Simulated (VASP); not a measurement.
# AlIr (Pm-3m) in VASP: single point with LDA

Aim: the single point of AlIr with LDA.

All numbers are computed with VASP 6.6.1; they aren't measurements. Logs are shortened: lines on timing, memory, paths and dates and some standing lists are left out, and cuts for length are marked.

## (1) The cell of the first run

Symmetry: Pm-3m, No. 221, cubic system. Conventional cell: a = 2.995 Å, b = 2.995 Å, c = 2.995 Å, α = 90.00°, β = 90.00°, γ = 90.00°. Al (site symmetry m-3m) has 8 Ir at 2.59 Å and 6 Al at 2.99 Å within 3.4 Å. Within 3.4 Å of Ir (site symmetry m-3m) lie 8 Al at 2.59 Å and 6 Ir at 2.99 Å.

## (2) Single point, LDA

Input file INCAR:

```
  PREC = Accurate
  ENCUT = 560
  EDIFF = 1E-6
  ISMEAR = -1
  SIGMA = 0.0816
  LREAL = False
  LASPH = True
  NELM = 120
  ALGO = Normal
  ISIF = 2
  LWAVE = False
  LCHARG = False
  NBANDS = 28
  GGA_COMPAT = False
```

Input file KPOINTS:

```
Automatic mesh
0
Gamma
  7 7 7
```

Input file POSCAR:

```
AlIr
1.0
    0.0000000000      2.9945548500      2.9945548500
    2.9945548500      0.0000000000      2.9945548500
    2.9945548500      2.9945548500      0.0000000000
Al Ir
2 2
Direct
    0.0000000000      0.0000000000      0.0000000000
    0.5000000000      0.5000000000      0.5000000000
    0.2500000000      0.2500000000      0.2500000000
    0.7500000000      0.7500000000      0.7500000000
```

Potentials or basis: VASP PAW LDA potentials, release 64 (Al, Ir_sv_GW).

Command:

```sh
cat potpaw_LDA.64/Al/POTCAR potpaw_LDA.64/Ir_sv_GW/POTCAR > POTCAR
mpirun -np 1 vasp_std > vasp.out
```

OUTCAR:

```text
PREC = Accurate
   ENCUT = 560
   EDIFF = 1E-6
   ISMEAR = -1
   LREAL = False
   LASPH = True
   NELM = 120
   ISIF = 2

 ion  position               nearest neighbor table
   1  0.000  0.000  0.000-   4 2.59   4 2.59   4 2.59   3 2.59   4 2.59   3 2.59   3 2.59   3 2.59
                             2 2.99   2 2.99   2 2.99   2 2.99   2 2.99   2 2.99
   2  0.500  0.500  0.500-   3 2.59   3 2.59   3 2.59   3 2.59   4 2.59   4 2.59   4 2.59   4 2.59
                             1 2.99   1 2.99   1 2.99   1 2.99   1 2.99   1 2.99
   3  0.250  0.250  0.250-   1 2.59   1 2.59   1 2.59   1 2.59   2 2.59   2 2.59   2 2.59   2 2.59
                             4 2.99   4 2.99   4 2.99   4 2.99   4 2.99   4 2.99
   4  0.750  0.750  0.750-   2 2.59   2 2.59   2 2.59   1 2.59   2 2.59   1 2.59   1 2.59   1 2.59
                             3 2.99   3 2.99   3 2.99   3 2.99   3 2.99   3 2.99

  LATTYP: Found a face centered cubic cell.
 ALAT       =     5.9891097000

  Lattice vectors:

 A1 = (   0.0000000000,   2.9945548500,   2.9945548500)
 A2 = (   2.9945548500,   0.0000000000,   2.9945548500)
 A3 = (   2.9945548500,   2.9945548500,   0.0000000000)

Analysis of symmetry for initial positions (statically):
=====================================================================
 Subroutine PRICEL returns following result:

  LATTYP: Found a simple cubic cell.
 ALAT       =     2.9945548500

  Lattice vectors:

 A1 = (  -2.9945548500,   0.0000000000,   0.0000000000)
 A2 = (   0.0000000000,   0.0000000000,   2.9945548500)
 A3 = (   0.0000000000,   2.9945548500,   0.0000000000)

   2 primitive cells build up your supercell.

 Routine SETGRP: Setting up the symmetry group for a
 face centered cubic supercell.

 Subroutine GETGRP returns: Found 48 space group operations
 (whereof 48 operations were pure point group operations)
 out of a pool of 48 trial point group operations.

The static configuration has the point symmetry O_h .

Analysis of symmetry for dynamics (positions and initial velocities):
=====================================================================
 Subroutine PRICEL returns following result:

  LATTYP: Found a simple cubic cell.
 ALAT       =     2.9945548500

  Lattice vectors:

 A1 = (  -2.9945548500,   0.0000000000,   0.0000000000)
 A2 = (   0.0000000000,   0.0000000000,   2.9945548500)
 A3 = (   0.0000000000,   2.9945548500,   0.0000000000)

   2 primitive cells build up your supercell.

 Routine SETGRP: Setting up the symmetry group for a
 face centered cubic supercell.

 Subroutine GETGRP returns: Found 48 space group operations
 (whereof 48 operations were pure point group operations)
 out of a pool of 48 trial point group operations.

The dynamic configuration has the point symmetry O_h .

 Subroutine INISYM returns: Found 48 space group operations
 (whereof 48 operations are pure point group operations),
 and found     2 'primitive' translations

----------------------------------------------------------------------------------------

                                     Primitive cell

  volume of cell :      26.8532

  direct lattice vectors                    reciprocal lattice vectors
    -2.994554850  0.000000000  0.000000000    -0.333939450  0.000000000  0.000000000
     0.000000000  0.000000000  2.994554850     0.000000000  0.000000000  0.333939450
     0.000000000  2.994554850  0.000000000     0.000000000  0.333939450  0.000000000

  length of vectors
     2.994554850  2.994554850  2.994554850     0.333939450  0.333939450  0.333939450

  position of ions in fractional coordinates (direct lattice)
     0.000000000  0.000000000  0.000000000
     0.500000000  0.500000000  0.500000000

  ion indices of the primitive-cell ions
   primitive index   ion index
                 1           1
                 2           3

----------------------------------------------------------------------------------------

 KPOINTS: Automatic mesh

Automatic generation of k-mesh.
 Grid dimensions read from file:
 generate k-points for:    7    7    7

 Generating k-lattice:

  Cartesian coordinates                     Fractional coordinates (reciprocal lattice)
    -0.023852818  0.023852818  0.023852818     0.142857143  0.000000000  0.000000000
     0.023852818 -0.023852818  0.023852818     0.000000000  0.142857143  0.000000000
     0.023852818  0.023852818 -0.023852818     0.000000000  0.000000000  0.142857143

  Length of vectors
     0.041314292  0.041314292  0.041314292

  Shift w.r.t. Gamma in fractional coordinates (k-lattice)
     0.000000000  0.000000000  0.000000000

 Subroutine IBZKPT returns following result:
 ===========================================

 Found     20 irreducible k-points:

 Following reciprocal coordinates:
            Coordinates               Weight
  0.000000  0.000000  0.000000      1.000000
  0.142857  0.000000  0.000000      8.000000
  0.285714  0.000000  0.000000      8.000000
  0.428571  0.000000  0.000000      8.000000
  0.142857  0.142857  0.000000      6.000000
  0.285714  0.142857  0.000000     24.000000
[... 12 lines left out ...]
 -0.428571  0.428571  0.142857     24.000000
 -0.285714  0.428571  0.142857     24.000000
   k-points           NKPTS =     20   k-points in BZ     NKDIM =     20   number of bands    NBANDS=     28
   number of dos      NEDOS =    301   number of ions     NIONS =      4
   total plane-waves  NPLWV =  46656
   dimension x,y,z NGX =    36 NGY =   36 NGZ =   36
   dimension x,y,z NGXF=    72 NGYF=   72 NGZF=   72
   ions per type =               2   2
   NGX,Y,Z   is equivalent  to a cutoff of  14.13, 14.13, 14.13 a.u.
   NGXF,Y,Z  is equivalent  to a cutoff of  28.26, 28.26, 28.26 a.u.
 SYSTEM =  unknown system
   PREC   = accura    normal or accurate (medium, high low for compatibility)
   ISTART =      0    job   : 0-new  1-cont  2-samecut
   ICHARG =      2    charge: 1-file 2-atom 10-const
   ISPIN  =      1    spin polarized calculation?
   LNONCOLLINEAR =      F non collinear calculations
   LSORBIT =      F    spin-orbit coupling
   LASPH  =      T    aspherical Exc in radial PAW
   ENCUT  =  560.0 eV  41.16 Ry    6.42 a.u.   8.17  8.17  8.17*2*pi/ulx,y,z
   NELM   =    120;   NELMIN=  2; NELMDL= -5     # of ELM steps
   EDIFF  = 0.1E-05   stopping-criterion for ELM
   LREAL  =      F    real-space projection
   EDIFFG = 0.1E-04   stopping-criterion for IOM
   NSW    =      0    number of steps for IOM
   IBRION =     -1    ionic relax: 0-MD 1-quasi-New 2-CG
   NFREE  =      0    steps in history (QN), initial steepest desc. (CG)
   ISIF   =      2    stress and relaxation
   ISYM   =      2    0-nonsym 1-usesym 2-fastsym
   POTIM  = 0.5000    time-step for ionic-motion
   TEBEG  =    0.0;   TEEND  =   0.0 temperature during run
   PSTRESS=    0.0 pullay stress
   NELECT =      40.0000    total number of electrons
   NUPDOWN=      -1.0000    fix difference up-down
   EMIN   =  10.00;   EMAX   =-10.00  energy-range for DOS
   EFERMI =   0.00;   METHOD = LEGACY
   ISMEAR =    -1;   SIGMA  =   0.08  broadening in eV -4-tet -1-fermi 0-gaus
   EFERMI_NEDOS =   21; number of points for ismear=-14 and -15
   IALGO  =     38    algorithm
   IMIX   =      4    mixing-type and parameters
     AMIX     =   0.40;   BMIX     =  1.00
     AMIX_MAG =   1.60;   BMIX_MAG =  1.00
  volume/ion in A,a.u.               =      13.43        90.61
  Fermi-wavevector in a.u.,A,eV,Ry     =   1.483950  2.804259 29.961487  2.202107
  Thomas-Fermi vector in A             =   2.597548
   LORBIT       =      0    0 simple, 1 ext, 2 COOP (PROOUT), +10 PAW based schemes
   GGA     = CA    functional components
   LHFCALC =     F    Hartree Fock is set to
   AEXX    =    0.0000 exact exchange contribution
   IVDW    =     0    specifies the selected vdW correction
   LEPSILON=     F    determine dielectric tensor
   LRPA    =     F    only Hartree local field effects (RPA)
 non-spin polarized calculation
  energy-cutoff  :      560.00
  volume of cell :       53.71
 maximum number of plane-waves:      1639
 NGX is ok and might be reduce to    36

 number of electron      40.0000000 magnetization

 Free energy of the ion-electron system (eV)
  ---------------------------------------------------
  ext. energy  EPLUGINS =         0.00000000
  ---------------------------------------------------
  free energy    TOTEN  =       -34.01449860 eV

  energy without entropy =      -33.99217344  energy(sigma->0) =      -34.00333602

 E-fermi :  11.9405     XC(G=0): -13.1412

 val. band max:       11.9306815430   @ k =  -0.4286   0.4286   0.0000
 cond. band min:      12.0406639739   @ k =  -0.4286   0.4286   0.1429
 fundamental gap:      0.1099824309
 Fermi energy:        11.9405215611

 k-point     1 :       0.0000    0.0000    0.0000
  band No.  band energies     occupation
      1     -80.4053      2.00000
      2     -80.3894      2.00000
      3     -37.5823      2.00000
      4     -37.5823      2.00000
      5     -37.5823      2.00000
      6     -37.4559      2.00000
[... 20 lines left out ...]
     27      18.4716      0.00000
     28      19.5962      0.00000

 k-point     2 :       0.1429    0.0000    0.0000
  band No.  band energies     occupation
      1     -80.4044      2.00000
      2     -80.3892      2.00000
      3     -37.5756      2.00000
      4     -37.5756      2.00000
      5     -37.5755      2.00000
      6     -37.4630      2.00000
[... 20 lines left out ...]
     27      18.9703      0.00000
     28      19.8417      0.00000

 k-point     3 :       0.2857    0.0000    0.0000
  band No.  band energies     occupation
      1     -80.4025      2.00000
      2     -80.3919      2.00000
      3     -37.5603      2.00000
      4     -37.5589      2.00000
      5     -37.5589      2.00000
      6     -37.4831      2.00000
[... 492 lines left out ...]
      3     -37.6048      2.00000
      4     -37.6004      2.00000
      5     -37.5682      2.00000
      6     -37.4732      2.00000
[... 20 lines left out ...]
     27      20.5911      0.00000
     28      21.3567      0.00000

 k-point    20 :      -0.2857    0.4286    0.1429
  band No.  band energies     occupation
      1     -80.3973      2.00000
      2     -80.3967      2.00000
      3     -37.6079      2.00000
      4     -37.5970      2.00000
      5     -37.5386      2.00000
      6     -37.5025      2.00000
[... 20 lines left out ...]
     27      20.5108      0.00000
     28      21.6466      0.00000

------------------------ aborting loop because EDIFF is reached ----------------------------------------

  FORCE on cell =-STRESS in cart. coord.  units (eV):
  Direction    XX          YY          ZZ          XY          YZ          ZX
  --------------------------------------------------------------------------------------
  -------------------------------------------------------------------------------------
  Total       -2.0791480     -2.0791480     -2.0791480     -0.0000000      0.0000000      0.0000000
  in kB      -62.0253434    -62.0253434    -62.0253434     -0.0000000      0.0000000      0.0000000
  external PRESSURE =     -62.0253434 kB  Pullay stress =       0.0000000 kB

 VOLUME and BASIS-vectors are now :
 -----------------------------------------------------------------------------
  energy-cutoff  :      560.00
  volume of cell :       53.71
      direct lattice vectors                 reciprocal lattice vectors
     0.000000000  2.994554850  2.994554850    -0.166969725  0.166969725  0.166969725
     2.994554850  0.000000000  2.994554850     0.166969725 -0.166969725  0.166969725
     2.994554850  2.994554850  0.000000000     0.166969725  0.166969725 -0.166969725

 POSITION                                       TOTAL-FORCE (eV/Angst)
 -----------------------------------------------------------------------------------
      0.00000      0.00000      0.00000         0.000000      0.000000     -0.000000
      2.99455      2.99455      2.99455         0.000000      0.000000     -0.000000
      1.49728      1.49728      1.49728        -0.000000     -0.000000      0.000000
      4.49183      4.49183      4.49183         0.000000     -0.000000     -0.000000
 -----------------------------------------------------------------------------------
    total drift:                                0.000000      0.000000      0.000000

  FREE ENERGIE OF THE ION-ELECTRON SYSTEM (eV)
  ---------------------------------------------------
  free  energy   TOTEN  =       -34.0144986039 eV

  energy  without entropy=      -33.9921734414  energy(sigma->0) =      -34.00333602
```

Run time: 44 s. Hardware: 1 thread of Intel Xeon Platinum 8375C at 2.90GHz (Ice Lake), shared host; peak memory 0.19 GiB.

What came out:

- Free energy: -34.0145 eV
- Pressure: -6.2 GPa
- Band gap on the k mesh: zero (bands 20 and 21 overlap by 1.50 eV)

Caveat: the cell stands under tension; spin-orbit coupling is left out, which moves the levels of the heavy elements.

The gap in the log of VASP goes by the Fermi energy; the results here count the filled bands.